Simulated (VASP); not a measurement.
# Be7S (Amm2) in VASP: notebook

The runs below take Be7S through relaxation of shape and atoms at fixed volume, with PBE.

Program: VASP 6.6.1. These are calculated values, not measurements. Logs are shortened: lines on timing, memory, paths and dates and some standing lists are left out, and cuts for length are marked.

## (1) The cell of the first run

It takes space group Amm2 (No. 38, orthorhombic). Conventional cell: a = 6.852 Å, b = 4.426 Å, c = 5.337 Å, α = 90.00°, β = 90.00°, γ = 90.00°. Within 2.9 Å of Be (site symmetry mm2) lie 12 Be at 2.16 to 2.90 Å. Within 2.9 Å of Be (site symmetry mm2) lie 12 Be at 2.16 to 2.90 Å. Be (site symmetry 1) has 10 Be at 2.13 to 2.74 Å and 1 S at 2.36 Å within 2.8 Å. Be (site symmetry mm2) has 3 S at 2.11 to 2.28 Å and 4 Be at 2.36 Å within 2.8 Å. Within 2.8 Å of S (site symmetry mm2) lie 7 Be at 2.11 to 2.36 Å.

## (2) Relaxation of shape and atoms at fixed volume, PBE (10.12 Å³/atom)

Input file INCAR:

```
SYSTEM = Be7S
PREC = Accurate ; ENCUT = 600
EDIFF = 1E-7 ; ISMEAR = 0
SIGMA = 0.1 ; LREAL = .FALSE.
LASPH = .TRUE. ; NELM = 120
ALGO = Normal ; ISIF = 4
LWAVE = .FALSE. ; LCHARG = .FALSE.
GGA = PE ; IBRION = 2
NSW = 50 ; EDIFFG = -0.01
GGA_COMPAT = .FALSE. ; NELMIN = 4
```

Input file KPOINTS:

```
Automatic mesh
0
G
  6 10 10
  0 0 0
```

Input file POSCAR:

```
Be7S
1.0
    6.8521947085      0.0000000000      0.0000000000
    0.0000000000      2.2129557740      2.6687117852
    0.0000000000     -2.2129557740      2.6687117852
Be S
7 1
Direct
    0.5000000000      0.7630421424      0.7630421424
    0.5000000000      0.2202811687      0.2202811687
    0.6999530218      0.7327725010      0.2510936875
    0.3000469782      0.7327725010      0.2510936875
    0.3000469782      0.2510936875      0.7327725010
    0.6999530218      0.2510936875      0.7327725010
    0.0000000000      0.5763519211      0.5763519211
    0.0000000000      0.9725379662      0.9725379662
```

Potentials or basis: VASP PAW PBE potentials, release 64 (Be, S).

Started as:

```
cat potpaw_PBE.64/Be/POTCAR potpaw_PBE.64/S/POTCAR > POTCAR
mpirun -np 1 vasp_std > vasp.out
```

OUTCAR:

```text
SYSTEM = Be7S
   PREC = Accurate
   ENCUT = 600
   EDIFF = 1E-7
   ISMEAR = 0
   LREAL = .FALSE.
   LASPH = .TRUE.
   NELM = 120
   ISIF = 4
   GGA = PE
   IBRION = 2
   NSW = 50
   EDIFFG = -0.01
   NELMIN = 4

 ion  position               nearest neighbor table
   1  0.500  0.763  0.763-   3 2.16   4 2.16   5 2.16   6 2.16   2 2.22   2 2.22   4 2.26   3 2.26
                             5 2.26   6 2.26
   2  0.500  0.220  0.220-   3 2.16   4 2.16   5 2.16   6 2.16   1 2.22   1 2.22   4 2.26   3 2.26
                             5 2.26   6 2.26
   3  0.700  0.733  0.251-   6 2.13   2 2.16   1 2.16   1 2.26   2 2.26   6 2.29   8 2.36   7 2.36

   4  0.300  0.733  0.251-   5 2.13   2 2.16   1 2.16   1 2.26   2 2.26   5 2.29   8 2.36   7 2.36

   5  0.300  0.251  0.733-   4 2.13   2 2.16   1 2.16   1 2.26   2 2.26   4 2.29   8 2.36   7 2.36

   6  0.700  0.251  0.733-   3 2.13   2 2.16   1 2.16   1 2.26   2 2.26   3 2.29   8 2.36   7 2.36

   7  0.000  0.576  0.576-   8 2.11   8 2.28   8 2.28   6 2.36   3 2.36   4 2.36   5 2.36
   8  0.000  0.973  0.973-   7 2.11   7 2.28   7 2.28   4 2.36   5 2.36   6 2.36   3 2.36

  LATTYP: Found a base centered orthorhombic cell.
 ALAT       =     4.4259115480
 B/A-ratio  =     1.2059489921
 C/A-ratio  =     1.5481996498

  Lattice vectors:

 A1 = (   0.0000000000,   2.2129557740,  -2.6687117852)
 A2 = (   0.0000000000,   2.2129557740,   2.6687117852)
 A3 = (   6.8521947085,   0.0000000000,   0.0000000000)

Analysis of symmetry for initial positions (statically):
=====================================================================
 Subroutine PRICEL returns:
 Original cell was already a primitive cell.

 Routine SETGRP: Setting up the symmetry group for a
 base centered orthorhombic supercell.

 Subroutine GETGRP returns: Found  4 space group operations
 (whereof  4 operations were pure point group operations)
 out of a pool of  8 trial point group operations.

The static configuration has the point symmetry C_2v.

Analysis of symmetry for dynamics (positions and initial velocities):
=====================================================================
 Subroutine PRICEL returns:
 Original cell was already a primitive cell.

 Routine SETGRP: Setting up the symmetry group for a
 base centered orthorhombic supercell.

 Subroutine GETGRP returns: Found  4 space group operations
 (whereof  4 operations were pure point group operations)
 out of a pool of  8 trial point group operations.

The dynamic configuration has the point symmetry C_2v.

 Subroutine INISYM returns: Found  4 space group operations
 (whereof  4 operations are pure point group operations),
 and found     1 'primitive' translations

----------------------------------------------------------------------------------------

                                     Primitive cell

  volume of cell :      80.9346

  direct lattice vectors                    reciprocal lattice vectors
     6.852194708  0.000000000  0.000000000     0.145938643  0.000000000  0.000000000
     0.000000000  2.212955774  2.668711785     0.000000000  0.225942157  0.187356313
     0.000000000 -2.212955774  2.668711785     0.000000000 -0.225942157  0.187356313

  length of vectors
     6.852194708  3.466871190  3.466871190     0.145938643  0.293517029  0.293517029

  position of ions in fractional coordinates (direct lattice)
     0.500000000  0.763042142  0.763042142
     0.500000000  0.220281169  0.220281169
     0.699953022  0.732772501  0.251093688
     0.300046978  0.732772501  0.251093688
     0.300046978  0.251093688  0.732772501
     0.699953022  0.251093688  0.732772501
     0.000000000  0.576351921  0.576351921
     0.000000000  0.972537966  0.972537966

  ion indices of the primitive-cell ions
   primitive index   ion index
                 1           1
                 2           2
                 3           3
                 4           4
                 5           5
                 6           6
                 7           7
                 8           8

----------------------------------------------------------------------------------------

 KPOINTS: Automatic mesh

Automatic generation of k-mesh.
 Grid dimensions read from file:
 generate k-points for:    6   10   10

 Generating k-lattice:

  Cartesian coordinates                     Fractional coordinates (reciprocal lattice)
     0.024323107  0.000000000  0.000000000     0.166666667  0.000000000  0.000000000
     0.000000000  0.022594216  0.018735631     0.000000000  0.100000000  0.000000000
     0.000000000 -0.022594216  0.018735631     0.000000000  0.000000000  0.100000000

  Length of vectors
     0.024323107  0.029351703  0.029351703

  Shift w.r.t. Gamma in fractional coordinates (k-lattice)
     0.000000000  0.000000000  0.000000000

 Subroutine IBZKPT returns following result:
 ===========================================

 Found    124 irreducible k-points:

 Following reciprocal coordinates:
            Coordinates               Weight
  0.000000  0.000000  0.000000      1.000000
  0.166667  0.000000  0.000000      2.000000
  0.333333  0.000000  0.000000      2.000000
  0.500000  0.000000  0.000000      1.000000
  0.000000  0.100000 -0.000000      4.000000
  0.166667  0.100000 -0.000000      8.000000
[... 16 lines left out ...]
  0.333333  0.500000  0.000000      4.000000
  0.500000  0.500000  0.000000      2.000000
 [... further k-points ...]
   k-points           NKPTS =    124   k-points in BZ     NKDIM =    124   number of bands    NBANDS=     15
   number of dos      NEDOS =    301   number of ions     NIONS =      8
   total plane-waves  NPLWV =  43904
   dimension x,y,z NGX =    56 NGY =   28 NGZ =   28
   dimension x,y,z NGXF=   112 NGYF=   56 NGZF=   56
   ions per type =               7   1
   NGX,Y,Z   is equivalent  to a cutoff of  13.59, 13.43, 13.43 a.u.
   NGXF,Y,Z  is equivalent  to a cutoff of  27.17, 26.85, 26.85 a.u.
 SYSTEM =  Be7S
   PREC   = accura    normal or accurate (medium, high low for compatibility)
   ISTART =      0    job   : 0-new  1-cont  2-samecut
   ICHARG =      2    charge: 1-file 2-atom 10-const
   ISPIN  =      1    spin polarized calculation?
   LNONCOLLINEAR =      F non collinear calculations
   LSORBIT =      F    spin-orbit coupling
   LASPH  =      T    aspherical Exc in radial PAW
   ENCUT  =  600.0 eV  44.10 Ry    6.64 a.u.  13.69  6.92  6.92*2*pi/ulx,y,z
   NELM   =    120;   NELMIN=  4; NELMDL= -5     # of ELM steps
   EDIFF  = 0.1E-06   stopping-criterion for ELM
   LREAL  =      F    real-space projection
   EDIFFG = -.1E-01   stopping-criterion for IOM
   NSW    =     50    number of steps for IOM
   IBRION =      2    ionic relax: 0-MD 1-quasi-New 2-CG
   NFREE  =      1    steps in history (QN), initial steepest desc. (CG)
   ISIF   =      4    stress and relaxation
   ISYM   =      2    0-nonsym 1-usesym 2-fastsym
   POTIM  = 0.5000    time-step for ionic-motion
   TEBEG  =    0.0;   TEEND  =   0.0 temperature during run
   PSTRESS=    0.0 pullay stress
   NELECT =      20.0000    total number of electrons
   NUPDOWN=      -1.0000    fix difference up-down
   EMIN   =  10.00;   EMAX   =-10.00  energy-range for DOS
   EFERMI =   0.00;   METHOD = LEGACY
   ISMEAR =     0;   SIGMA  =   0.10  broadening in eV -4-tet -1-fermi 0-gaus
   EFERMI_NEDOS =   21; number of points for ismear=-14 and -15
   IALGO  =     38    algorithm
   IMIX   =      4    mixing-type and parameters
     AMIX     =   0.40;   BMIX     =  1.00
     AMIX_MAG =   1.60;   BMIX_MAG =  1.00
  volume/ion in A,a.u.               =      10.12        68.27
  Fermi-wavevector in a.u.,A,eV,Ry     =   1.027322  1.941358 14.359473  1.055392
  Thomas-Fermi vector in A             =   2.161261
   LORBIT       =      0    0 simple, 1 ext, 2 COOP (PROOUT), +10 PAW based schemes
   GGA     = PE    functional components
   LHFCALC =     F    Hartree Fock is set to
   AEXX    =    0.0000 exact exchange contribution
   IVDW    =     0    specifies the selected vdW correction
   LEPSILON=     F    determine dielectric tensor
   LRPA    =     F    only Hartree local field effects (RPA)
 conjugate gradient relaxation of ions
 non-spin polarized calculation
 Gauss-broadening in eV      SIGMA  =   0.10
  energy-cutoff  :      600.00
  volume of cell :       80.93
 maximum number of plane-waves:      2732
 NGX is ok and might be reduce to    56

--------------------------------------- Ionic step        1  -------------------------------------------

 number of electron      20.0000000 magnetization

 Free energy of the ion-electron system (eV)
  ---------------------------------------------------
  ext. energy  EPLUGINS =         0.00000000
  ---------------------------------------------------
  free energy    TOTEN  =       -29.39618731 eV

  energy without entropy =      -29.39124258  energy(sigma->0) =      -29.39371494

------------------------ aborting loop because EDIFF is reached ----------------------------------------

  FORCE on cell =-STRESS in cart. coord.  units (eV):
  Direction    XX          YY          ZZ          XY          YZ          ZX
  --------------------------------------------------------------------------------------
  -------------------------------------------------------------------------------------
  Total       -1.3803945     -1.5442011     -1.1523408      0.0000000      0.0000000      0.0000000
  in kB      -27.3262298    -30.5689368    -22.8116874      0.0000000      0.0000000      0.0000000
  external PRESSURE =     -26.9022847 kB  Pullay stress =       0.0000000 kB
[... 153 lines left out ...]
  energy  without entropy=      -29.3928678539  energy(sigma->0) =      -29.39524817

--------------------------------------- Ionic step        5  -------------------------------------------

 number of electron      20.0000000 magnetization

 Free energy of the ion-electron system (eV)
  ---------------------------------------------------
  ext. energy  EPLUGINS =         0.00000000
  ---------------------------------------------------
  free energy    TOTEN  =       -29.39773915 eV

  energy without entropy =      -29.39301285  energy(sigma->0) =      -29.39537600

 E-fermi :   6.1343     XC(G=0): -10.1632

 val. band max:        6.1157884782   @ k =   0.5000  -0.3000   0.3000
 cond. band min:       6.1440296760   @ k =   0.0000   0.5000   0.3000
 fundamental gap:      0.0282411978
 Fermi energy:         6.1343025985

 k-point     1 :       0.0000    0.0000    0.0000
  band No.  band energies     occupation
      1      -9.3289      2.00000
      2      -3.2953      2.00000
      3      -2.3063      2.00000
      4       1.3121      2.00000
      5       2.7912      2.00000
      6       2.8730      2.00000
      7       3.2573      2.00000
      8       4.3859      2.00000
      9       5.1350      2.00000
     10       5.7060      2.00000
     11       8.4464      0.00000
     12       8.6735      0.00000
     13       8.9077      0.00000
     14       9.0783      0.00000
     15       9.9519      0.00000
[... 397 lines left out ...]
 k-point    24 :       0.5000    0.5000    0.0000
  band No.  band energies     occupation
      1      -8.6191      2.00000
      2      -2.0534      2.00000
      3      -1.7703      2.00000
      4      -1.1646      2.00000
      5       1.0400      2.00000
      6       2.3096      2.00000
      7       2.5701      2.00000
      8       3.3913      2.00000
      9       3.7789      2.00000
     10       5.9802      1.97066
     11       7.0455      0.00000
     12       7.7278      0.00000
     13       9.0459      0.00000
     14      10.0934      0.00000
     15      10.7971      0.00000

 [... further k-points ...]

------------------------ aborting loop because EDIFF is reached ----------------------------------------

  FORCE on cell =-STRESS in cart. coord.  units (eV):
  Direction    XX          YY          ZZ          XY          YZ          ZX
  --------------------------------------------------------------------------------------
  -------------------------------------------------------------------------------------
  Total       -1.2744589     -1.2232480     -1.2387427      0.0000000      0.0000000      0.0000000
  in kB      -25.2291318    -24.2153640    -24.5220960      0.0000000      0.0000000      0.0000000
  external PRESSURE =     -24.6555306 kB  Pullay stress =       0.0000000 kB
[... 23 lines left out ...]
  FREE ENERGIE OF THE ION-ELECTRON SYSTEM (eV)
  ---------------------------------------------------
  free  energy   TOTEN  =       -29.3977391499 eV

  energy  without entropy=      -29.3930128541  energy(sigma->0) =      -29.39537600

 reached required accuracy - stopping structural energy minimisation
```

It took 7.4 min on 1 thread of Oxide Virtual Turin-like, shared host; peak memory 0.28 GiB.

What came out:

```yaml
Free_energy: -29.3977 eV
Energy_gained_by_relaxing: 0.2 meV/atom
Ionic_steps: 5
Pressure_after_relaxing: -2.5 GPa
Largest_force_after_relaxing: 0.006 eV/Å
Band_gap_on_the_k_mesh: zero (bands 10 and 11 overlap by 3.06 eV)
```

Forces in eV/Å, atoms in the order of the input:
```
Be   0.000  0.000  0.003
Be   0.000  0.000 -0.005
Be  -0.002 -0.003 -0.001
Be   0.002 -0.003 -0.001
Be   0.002  0.003 -0.001
Be  -0.002  0.003 -0.001
Be   0.000  0.000 -0.001
S    0.000  0.000  0.006
```

Step by step:
| step | energy change (eV) | largest force (eV/Å) | pressure (GPa) | volume (Å³) |
| --- | --- | --- | --- | --- |
| 1 | 0.0000 | 0.0646 | -2.69 | 80.93 |
| 2 | -0.0009 | 0.0385 | -2.61 | 80.93 |
| 3 | -0.0014 | 0.0151 | -2.49 | 80.93 |
| 4 | -0.0014 | 0.0144 | -2.48 | 80.93 |
| 5 | -0.0016 | 0.0058 | -2.47 | 80.93 |

Final structure:
```
Be S
1.0
     6.84432    0.00000    0.00000
     0.00000    2.20737    2.67855
     0.00000   -2.20737    2.67855
Be S
7 1
Cartesian
  3.4222 0.0000 4.0915
  3.4222 0.0000 1.1760
  4.7864 1.0622 2.6354
  2.0579 1.0622 2.6354
  2.0579 -1.0622 2.6354
  4.7864 -1.0622 2.6354
  0.0000 0.0000 3.0959
  0.0000 0.0000 5.2018
```

## (3) Relaxation of shape and atoms at fixed volume, PBE (10.41 Å³/atom)

This run uses another cell than the first one, of 10.41 Å³/atom.

Input file INCAR:

```
SYSTEM = Be7S
PREC     = Accurate       ! precision mode
ENCUT    = 600            ! plane-wave cutoff, eV
EDIFF    = 1E-7           ! SCF threshold, eV
ISMEAR   = 0              ! smearing method
SIGMA    = 0.1            ! smearing width, eV
LREAL    = .False.        ! projectors in reciprocal space
LASPH    = .True.         ! aspherical terms in the spheres
NELM     = 120            ! most SCF steps
ALGO     = Normal         ! electronic algorithm
ISIF     = 4              ! what is computed and relaxed
LWAVE    = .False.        ! write WAVECAR
LCHARG   = .False.        ! write CHGCAR
GGA      = PE             ! functional
IBRION   = 2              ! ionic algorithm
NSW      = 50             ! ionic steps
EDIFFG   = -0.01          ! ionic threshold
GGA_COMPAT= .False.      
NELMIN   = 4
```

Input file KPOINTS:

```
Automatic mesh
0
Gamma
  6 10 10
  0 0 0
```

Input file POSCAR:

```
Be7S
1.0
    6.9080955109      0.0000000000      0.0000000000
    0.0000000000      2.2286590358      2.7050218647
    0.0000000000     -2.2286590358      2.7050218647
Be S
7 1
Direct
    0.5000000000      0.7639567098      0.7639567098
    0.5000000000      0.2191801774      0.2191801774
    0.6991874675      0.7323845735      0.2514127678
    0.3008125325      0.7323845735      0.2514127678
    0.3008125325      0.2514127678      0.7323845735
    0.6991874675      0.2514127678      0.7323845735
    0.0000000000      0.5781794189      0.5781794189
    0.0000000000      0.9710345868      0.9710345868
```

Potentials or basis: VASP PAW PBE potentials, release 64 (Be, S).

Started as:

```
cat potpaw_PBE.64/Be/POTCAR potpaw_PBE.64/S/POTCAR > POTCAR
mpirun -np 1 vasp_std > vasp.out
```

It took 7.9 min on 1 thread of Oxide Virtual Turin-like, shared host; peak memory 0.28 GiB.

The run converged. Its results:

* Free energy: -29.3449 eV
* Energy gained by relaxing: 0.2 meV/atom
* Ionic steps: 5
* Pressure after relaxing: -4.7 GPa
* Largest force after relaxing: 0.005 eV/Å
* Band gap on the k mesh: zero (bands 10 and 11 overlap by 2.97 eV)

Forces in eV/Å, atoms in the order of the input:
```
Be   0.000  0.000  0.004
Be   0.000  0.000 -0.005
Be  -0.002 -0.003  0.000
Be   0.002 -0.003  0.000
Be   0.002  0.003  0.000
Be  -0.002  0.003  0.000
Be   0.000  0.000 -0.001
S    0.000  0.000  0.004
```

Step by step:
```tsv
step	energy change (eV)	largest force (eV/Å)	pressure (GPa)	volume (Å³)
1	0.0000	0.0627	-4.89	83.29
2	-0.0009	0.0374	-4.81	83.29
3	-0.0014	0.0141	-4.70	83.29
4	-0.0014	0.0130	-4.68	83.29
5	-0.0015	0.0051	-4.67	83.29
```

Final structure:
```yaml
crystal:
  lattice:
    - [6.90226, 0.00000, 0.00000]
    - [0.00000, 2.22274, 2.71451]
    - [0.00000, -2.22274, 2.71451]
  atoms:
    - { symbol: Be, position: [0.50000, 0.76476, 0.76476] }
    - { symbol: Be, position: [0.50000, 0.21834, 0.21834] }
    - { symbol: Be, position: [0.69860, 0.73220, 0.25164] }
    - { symbol: Be, position: [0.30140, 0.73220, 0.25164] }
    - { symbol: Be, position: [0.30140, 0.25164, 0.73220] }
    - { symbol: Be, position: [0.69860, 0.25164, 0.73220] }
    - { symbol: Be, position: [0.00000, 0.57962, 0.57962] }
    - { symbol: S, position: [0.00000, 0.96956, 0.96956] }
```

Levels at points of the mesh, in eV from the Fermi level:
```tsv
k point	band 6	band 7	band 8	band 9	band 10	band 11	band 12	band 13	band 14	band 15
(0.00, 0.00, 0.00)	-3.18	-2.85	-1.70	-1.01	-0.40	2.29	2.45	2.78	2.97	3.65
(0.50, 0.00, 0.00)	-3.31	-2.35	-1.62	-1.49	1.53	2.13	2.35	2.45	3.73	4.60
(0.00, 0.50, 0.00)	-4.59	-3.80	-1.48	-0.44	0.80	0.88	1.31	1.69	2.86	3.78
(0.50, 0.50, 0.00)	-3.81	-3.50	-2.68	-2.26	-0.21	0.88	1.59	2.88	3.96	4.59
(0.00, 0.50, 0.50)	-4.54	-4.18	-4.15	-3.80	-2.65	-1.12	0.92	1.31	3.59	4.10
(0.50, 0.50, 0.50)	-5.11	-4.22	-3.51	-3.48	-2.52	-1.02	0.98	1.68	1.85	3.37
```

(Continued in part 2 of 2.)

The gap in the log of VASP goes by the Fermi energy; the results here count the filled bands.